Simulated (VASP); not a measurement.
**Cr: single point with r2SCAN**

Crystal: Cr.

```xyz
1
Lattice="3.8493 0.0000 0.0001 -1.9246 3.3336 -0.0001 -1.9246 1.1112 0.8504" Properties=species:S:1:pos:R:3 pbc="T T T"
Cr    0.0000    0.0000    0.0000
```

| Property | Result |
| --- | --- |
| Program | VASP 6.6.1 |
| Task | single point |
| Functional | r2SCAN |
| Potentials or basis | VASP PAW PBE potentials, release 64 (Cr_pv) |
| Cutoff | 520 eV |
| k mesh | 9 × 9 × 39 |
| Occupations | gaussian, width 0.1 eV |
| Spin | no spin polarisation |

The pressure is 12.7 GPa and the band gap on the k mesh is zero (band 6 reaches 13.80 eV, above the bottom of band 7 at 11.14 eV).

Stress tensor (GPa, compression positive):
```
18.65 -0.12 -0.01
-0.12 18.51  0.00
-0.01  0.00  0.80
```

Levels at points of the mesh, in eV from the Fermi level:
```tsv
k point	band 2	band 3	band 4	band 5	band 6	band 7	band 8	band 9	band 10	band 11
(0.00, 0.00, 0.00)	-44.23	-44.22	-8.64	-1.50	-1.50	-0.36	1.54	1.54	3.29	22.77
```

It took 10 min on 1 thread of Intel Xeon 6975P-C, on a shared host, peak memory 0.25 GiB.

Caveat: the PAW data sets were made with another functional, which shifts forces and pressure a little; the run has no spin polarisation. Spin polarisation is off, so any magnetic state and its effect on volume and gap are missing.
